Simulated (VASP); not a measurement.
# Al2W3 (P4mm) in VASP: single point with PBE

Aim: the single point of Al2W3 with PBE.

All numbers are computed with VASP 6.6.1; they aren't measurements. Logs are shortened: lines on timing, memory, paths and dates and some standing lists are left out, and cuts for length are marked.

### Step 1. The cell of the first run

Symmetry: P4mm, No. 99, tetragonal system. Conventional cell: a = 3.689 Å, b = 3.689 Å, c = 6.926 Å, α = 90.00°, β = 90.00°, γ = 90.00°. Al (site symmetry 4mm) has 5 W at 2.63 to 2.81 Å and 8 Al at 3.53 to 3.69 Å within 3.7 Å. Within 3.7 Å of Al (site symmetry 4mm) lie 8 W at 2.62 to 3.04 Å and 8 Al at 3.53 to 3.69 Å. Within 3.4 Å of W (site symmetry 2mm) lie 6 W at 2.61 to 2.85 Å and 4 Al at 2.81 to 3.04 Å. Within 3.5 Å of W (site symmetry 4mm) lie 5 Al at 2.62 to 2.63 Å and 4 W at 2.85 Å.

The cell was generated, and may not be a known phase.

### Step 2. Single point, PBE

Input file INCAR:

```
PREC = Accurate ; ENCUT = 500
EDIFF = 1E-6 ; ISMEAR = 0
SIGMA = 0.2 ; LREAL = F
LASPH = T ; NELM = 120
ALGO = Normal ; ISIF = 2
LWAVE = F ; LCHARG = F
GGA = PE ; NBANDS = 32
GGA_COMPAT = F
```

Input file KPOINTS:

```
regular mesh
0
Gamma
  4 4 3
```

Input file POSCAR:

```
Al2W3
1.0
    3.6887409245      0.0000000000      0.0000000000
    0.0000000000      3.6887409245      0.0000000000
    0.0000000000      0.0000000000      6.9256633735
Al W
2 3
Direct
    0.5000000000      0.5000000000      0.3351713340
    0.0000000000      0.0000000000      0.6792672037
    0.5000000000      0.0000000000      0.0288678745
    0.0000000000      0.5000000000      0.0288678745
    0.5000000000      0.5000000000      0.7149989132
```

Potentials or basis: VASP PAW PBE potentials, release 64 (Al, W_sv).

Command:

```sh
$ cat potpaw_PBE.64/Al/POTCAR potpaw_PBE.64/W_sv/POTCAR > POTCAR
$ mpirun -np 1 vasp_std > vasp.out
```

OUTCAR:

```text
PREC = Accurate
   ENCUT = 500
   EDIFF = 1E-6
   ISMEAR = 0
   LREAL = F
   LASPH = T
   NELM = 120
   ISIF = 2
   GGA = PE

 ion  position               nearest neighbor table
   1  0.500  0.500  0.335-   5 2.63   4 2.81   3 2.81   3 2.81   4 2.81
   2  0.000  0.000  0.679-   5 2.62   5 2.62   5 2.62   5 2.62   4 3.04   3 3.04   3 3.04   4 3.04

   3  0.500  0.000  0.029-   4 2.61   4 2.61   4 2.61   4 2.61   1 2.81   1 2.81   5 2.85   5 2.85
                             2 3.04   2 3.04
   4  0.000  0.500  0.029-   3 2.61   3 2.61   3 2.61   3 2.61   1 2.81   1 2.81   5 2.85   5 2.85
                             2 3.04   2 3.04
   5  0.500  0.500  0.715-   2 2.62   2 2.62   2 2.62   2 2.62   1 2.63   3 2.85   4 2.85   4 2.85
                             3 2.85

  LATTYP: Found a simple tetragonal cell.
 ALAT       =     3.6887409245
 C/A-ratio  =     1.8775141750

  Lattice vectors:

 A1 = (   3.6887409245,   0.0000000000,   0.0000000000)
 A2 = (   0.0000000000,   3.6887409245,   0.0000000000)
 A3 = (   0.0000000000,   0.0000000000,   6.9256633735)

Analysis of symmetry for initial positions (statically):
=====================================================================
 Subroutine PRICEL returns:
 Original cell was already a primitive cell.

 Routine SETGRP: Setting up the symmetry group for a
 simple tetragonal supercell.

 Subroutine GETGRP returns: Found  8 space group operations
 (whereof  8 operations were pure point group operations)
 out of a pool of 16 trial point group operations.

The static configuration has the point symmetry C_4v.

Analysis of symmetry for dynamics (positions and initial velocities):
=====================================================================
 Subroutine PRICEL returns:
 Original cell was already a primitive cell.

 Routine SETGRP: Setting up the symmetry group for a
 simple tetragonal supercell.

 Subroutine GETGRP returns: Found  8 space group operations
 (whereof  8 operations were pure point group operations)
 out of a pool of 16 trial point group operations.

The dynamic configuration has the point symmetry C_4v.

 Subroutine INISYM returns: Found  8 space group operations
 (whereof  8 operations are pure point group operations),
 and found     1 'primitive' translations

----------------------------------------------------------------------------------------

                                     Primitive cell

  volume of cell :      94.2362

  direct lattice vectors                    reciprocal lattice vectors
     3.688740924  0.000000000  0.000000000     0.271095211  0.000000000  0.000000000
     0.000000000  3.688740924  0.000000000     0.000000000  0.271095211  0.000000000
     0.000000000  0.000000000  6.925663373     0.000000000  0.000000000  0.144390500

  length of vectors
     3.688740924  3.688740924  6.925663373     0.271095211  0.271095211  0.144390500

  position of ions in fractional coordinates (direct lattice)
     0.500000000  0.500000000  0.335171334
     0.000000000  0.000000000  0.679267204
     0.500000000  0.000000000  0.028867875
     0.000000000  0.500000000  0.028867875
     0.500000000  0.500000000  0.714998913

  ion indices of the primitive-cell ions
   primitive index   ion index
                 1           1
                 2           2
                 3           3
                 4           4
                 5           5

----------------------------------------------------------------------------------------

 KPOINTS: regular mesh

Automatic generation of k-mesh.
 Grid dimensions read from file:
 generate k-points for:    4    4    3

 Generating k-lattice:

  Cartesian coordinates                     Fractional coordinates (reciprocal lattice)
     0.067773803  0.000000000  0.000000000     0.250000000  0.000000000  0.000000000
     0.000000000  0.067773803  0.000000000     0.000000000  0.250000000  0.000000000
     0.000000000  0.000000000  0.048130167     0.000000000  0.000000000  0.333333333

  Length of vectors
     0.067773803  0.067773803  0.048130167

  Shift w.r.t. Gamma in fractional coordinates (k-lattice)
     0.000000000  0.000000000  0.000000000

 Subroutine IBZKPT returns following result:
 ===========================================

 Found     12 irreducible k-points:

 Following reciprocal coordinates:
            Coordinates               Weight
  0.000000  0.000000  0.000000      1.000000
  0.250000  0.000000  0.000000      4.000000
  0.500000  0.000000  0.000000      2.000000
  0.250000  0.250000  0.000000      4.000000
  0.500000  0.250000  0.000000      4.000000
  0.500000  0.500000  0.000000      1.000000
  0.000000  0.000000  0.333333      2.000000
  0.250000  0.000000  0.333333      8.000000
  0.500000  0.000000  0.333333      4.000000
  0.250000  0.250000  0.333333      8.000000
  0.500000  0.250000  0.333333      8.000000
  0.500000  0.500000  0.333333      2.000000
   k-points           NKPTS =     12   k-points in BZ     NKDIM =     12   number of bands    NBANDS=     32
   number of dos      NEDOS =    301   number of ions     NIONS =      5
   total plane-waves  NPLWV =  42336
   dimension x,y,z NGX =    28 NGY =   28 NGZ =   54
   dimension x,y,z NGXF=    56 NGYF=   56 NGZF=  108
   ions per type =               2   3
   NGX,Y,Z   is equivalent  to a cutoff of  12.62, 12.62, 12.96 a.u.
   NGXF,Y,Z  is equivalent  to a cutoff of  25.24, 25.24, 25.92 a.u.
 SYSTEM =  unknown system
   PREC   = accura    normal or accurate (medium, high low for compatibility)
   ISTART =      0    job   : 0-new  1-cont  2-samecut
   ICHARG =      2    charge: 1-file 2-atom 10-const
   ISPIN  =      1    spin polarized calculation?
   LNONCOLLINEAR =      F non collinear calculations
   LSORBIT =      F    spin-orbit coupling
   LASPH  =      T    aspherical Exc in radial PAW
   ENCUT  =  500.0 eV  36.75 Ry    6.06 a.u.   6.73  6.73 12.63*2*pi/ulx,y,z
   NELM   =    120;   NELMIN=  2; NELMDL= -5     # of ELM steps
   EDIFF  = 0.1E-05   stopping-criterion for ELM
   LREAL  =      F    real-space projection
   EDIFFG = 0.1E-04   stopping-criterion for IOM
   NSW    =      0    number of steps for IOM
   IBRION =     -1    ionic relax: 0-MD 1-quasi-New 2-CG
   NFREE  =      0    steps in history (QN), initial steepest desc. (CG)
   ISIF   =      2    stress and relaxation
   ISYM   =      2    0-nonsym 1-usesym 2-fastsym
   POTIM  = 0.5000    time-step for ionic-motion
   TEBEG  =    0.0;   TEEND  =   0.0 temperature during run
   PSTRESS=    0.0 pullay stress
   NELECT =      48.0000    total number of electrons
   NUPDOWN=      -1.0000    fix difference up-down
   EMIN   =  10.00;   EMAX   =-10.00  energy-range for DOS
   EFERMI =   0.00;   METHOD = LEGACY
   ISMEAR =     0;   SIGMA  =   0.20  broadening in eV -4-tet -1-fermi 0-gaus
   EFERMI_NEDOS =   21; number of points for ismear=-14 and -15
   IALGO  =     38    algorithm
   IMIX   =      4    mixing-type and parameters
     AMIX     =   0.40;   BMIX     =  1.00
     AMIX_MAG =   1.60;   BMIX_MAG =  1.00
  volume/ion in A,a.u.               =      18.85       127.19
  Fermi-wavevector in a.u.,A,eV,Ry     =   1.307423  2.470671 23.257174  1.709354
  Thomas-Fermi vector in A             =   2.438158
   LORBIT       =      0    0 simple, 1 ext, 2 COOP (PROOUT), +10 PAW based schemes
   GGA     = PE    functional components
   LHFCALC =     F    Hartree Fock is set to
   AEXX    =    0.0000 exact exchange contribution
   IVDW    =     0    specifies the selected vdW correction
   LEPSILON=     F    determine dielectric tensor
   LRPA    =     F    only Hartree local field effects (RPA)
 non-spin polarized calculation
 Gauss-broadening in eV      SIGMA  =   0.20
  energy-cutoff  :      500.00
  volume of cell :       94.24
 maximum number of plane-waves:      2424
 NGX is ok and might be reduce to    28

 number of electron      47.9999999 magnetization

 Free energy of the ion-electron system (eV)
  ---------------------------------------------------
  ext. energy  EPLUGINS =         0.00000000
  ---------------------------------------------------
  free energy    TOTEN  =       -43.13874979 eV

  energy without entropy =      -43.06627654  energy(sigma->0) =      -43.10251317

 E-fermi :   7.7469     XC(G=0): -11.2626

 val. band max:        7.6196180541   @ k =   0.2500   0.0000   0.3333
 cond. band min:       7.8452189723   @ k =   0.2500   0.0000   0.0000
 fundamental gap:      0.2256009182
 Fermi energy:         7.7469192259

 k-point     1 :       0.0000    0.0000    0.0000
  band No.  band energies     occupation
      1     -66.1741      2.00000
      2     -66.0735      2.00000
      3     -65.9533      2.00000
      4     -30.9061      2.00000
      5     -30.9061      2.00000
      6     -30.6336      2.00000
[... 24 lines left out ...]
     31      12.8519      0.00000
     32      12.9363      0.00000

 k-point     2 :       0.2500    0.0000    0.0000
  band No.  band energies     occupation
      1     -66.1432      2.00000
      2     -66.0726      2.00000
      3     -65.9843      2.00000
      4     -30.7735      2.00000
      5     -30.7478      2.00000
      6     -30.5936      2.00000
[... 24 lines left out ...]
     31      11.3591      0.00000
     32      12.0962      0.00000

 k-point     3 :       0.5000    0.0000    0.0000
  band No.  band energies     occupation
      1     -66.0901      2.00000
      2     -66.0600      2.00000
      3     -66.0493      2.00000
      4     -30.5404      2.00000
      5     -30.5324      2.00000
      6     -30.4414      2.00000
[... 24 lines left out ...]
     31       9.8426      0.00000
     32      11.8326      0.00000

 k-point     4 :       0.2500    0.2500    0.0000
  band No.  band energies     occupation
      1     -66.1210      2.00000
      2     -66.0717      2.00000
      3     -66.0063      2.00000
      4     -31.0092      2.00000
      5     -30.5746      2.00000
      6     -30.4704      2.00000
[... 24 lines left out ...]
     31      10.7224      0.00000
     32      12.4264      0.00000

 k-point     5 :       0.5000    0.2500    0.0000
  band No.  band energies     occupation
      1     -66.0852      2.00000
      2     -66.0595      2.00000
      3     -66.0532      2.00000
      4     -30.9267      2.00000
      5     -30.8615      2.00000
      6     -30.5325      2.00000
[... 24 lines left out ...]
     31      10.5550      0.00000
     32      11.3409      0.00000

 k-point     6 :       0.5000    0.5000    0.0000
  band No.  band energies     occupation
      1     -66.0785      2.00000
      2     -66.0590      2.00000
      3     -66.0590      2.00000
      4     -31.1375      2.00000
      5     -31.0730      2.00000
      6     -30.5297      2.00000
[... 24 lines left out ...]
     31      10.6243      0.00000
     32      11.2858      0.00000

 k-point     7 :       0.0000    0.0000    0.3333
  band No.  band energies     occupation
      1     -66.1741      2.00000
      2     -66.0735      2.00000
      3     -65.9533      2.00000
      4     -30.9061      2.00000
      5     -30.9061      2.00000
      6     -30.6330      2.00000
[... 24 lines left out ...]
     31      12.3783      0.00000
     32      12.9342      0.00000

 k-point     8 :       0.2500    0.0000    0.3333
  band No.  band energies     occupation
      1     -66.1432      2.00000
      2     -66.0726      2.00000
      3     -65.9844      2.00000
      4     -30.7736      2.00000
      5     -30.7478      2.00000
      6     -30.5932      2.00000
[... 24 lines left out ...]
     31      11.3085      0.00000
     32      11.9666      0.00000

 k-point     9 :       0.5000    0.0000    0.3333
  band No.  band energies     occupation
      1     -66.0901      2.00000
      2     -66.0600      2.00000
      3     -66.0493      2.00000
      4     -30.5405      2.00000
      5     -30.5323      2.00000
      6     -30.4414      2.00000
[... 24 lines left out ...]
     31       9.6478      0.00000
     32      11.9352      0.00000

 k-point    10 :       0.2500    0.2500    0.3333
  band No.  band energies     occupation
      1     -66.1210      2.00000
      2     -66.0717      2.00000
      3     -66.0063      2.00000
      4     -31.0093      2.00000
      5     -30.5744      2.00000
      6     -30.4705      2.00000
[... 24 lines left out ...]
     31      10.8416      0.00000
     32      11.9321      0.00000

 k-point    11 :       0.5000    0.2500    0.3333
  band No.  band energies     occupation
      1     -66.0852      2.00000
      2     -66.0595      2.00000
      3     -66.0532      2.00000
      4     -30.9269      2.00000
      5     -30.8615      2.00000
      6     -30.5326      2.00000
[... 24 lines left out ...]
     31      10.5453      0.00000
     32      11.6108      0.00000

 k-point    12 :       0.5000    0.5000    0.3333
  band No.  band energies     occupation
      1     -66.0785      2.00000
      2     -66.0590      2.00000
      3     -66.0590      2.00000
      4     -31.1377      2.00000
      5     -31.0730      2.00000
      6     -30.5298      2.00000
[... 24 lines left out ...]
     31      10.9965      0.00000
     32      11.2853      0.00000

------------------------ aborting loop because EDIFF is reached ----------------------------------------

  FORCE on cell =-STRESS in cart. coord.  units (eV):
  Direction    XX          YY          ZZ          XY          YZ          ZX
  --------------------------------------------------------------------------------------
  -------------------------------------------------------------------------------------
  Total        0.1346630      0.1346630      0.4543493      0.0000000      0.0000000      0.0000000
  in kB        2.2895033      2.2895033      7.7247205      0.0000000      0.0000000      0.0000000
  external PRESSURE =       4.1012424 kB  Pullay stress =       0.0000000 kB

 VOLUME and BASIS-vectors are now :
 -----------------------------------------------------------------------------
  energy-cutoff  :      500.00
  volume of cell :       94.24
      direct lattice vectors                 reciprocal lattice vectors
     3.688740924  0.000000000  0.000000000     0.271095211  0.000000000  0.000000000
     0.000000000  3.688740924  0.000000000     0.000000000  0.271095211  0.000000000
     0.000000000  0.000000000  6.925663373     0.000000000  0.000000000  0.144390500

 POSITION                                       TOTAL-FORCE (eV/Angst)
 -----------------------------------------------------------------------------------
      1.84437      1.84437      2.32128         0.000000     -0.000000      0.022760
      0.00000      0.00000      4.70438         0.000000     -0.000000     -0.000176
      1.84437      0.00000      0.19993         0.000000     -0.000000      0.000118
      0.00000      1.84437      0.19993        -0.000000      0.000000      0.000118
      1.84437      1.84437      4.95184         0.000000      0.000000     -0.022819
 -----------------------------------------------------------------------------------
    total drift:                                0.000000     -0.000000     -0.000740

  FREE ENERGIE OF THE ION-ELECTRON SYSTEM (eV)
  ---------------------------------------------------
  free  energy   TOTEN  =       -43.1387497947 eV

  energy  without entropy=      -43.0662765420  energy(sigma->0) =      -43.10251317
```

It took 35 s on 1 thread of Intel Xeon 8481C, shared host; peak memory 0.2 GiB.

What came out:

| Property | Result |
| --- | --- |
| Free energy | -43.1387 eV |
| Pressure | 0.4 GPa |
| Largest force | 0.023 eV/Å |
| Band gap on the k mesh | zero (bands 24 and 25 overlap by 0.78 eV) |

Forces in eV/Å, atoms in the order of the input:
```
Al   0.000  0.000  0.023
Al   0.000  0.000  0.000
W    0.000  0.000  0.000
W    0.000  0.000  0.000
W    0.000  0.000 -0.023
```

Caveat: the k points lie up to 0.43 Å⁻¹ apart, too coarse for converged energies and pressures of a metal; spin-orbit coupling is left out, which moves the levels of the heavy elements.

The gap in the log of VASP goes by the Fermi energy; the results here count the filled bands.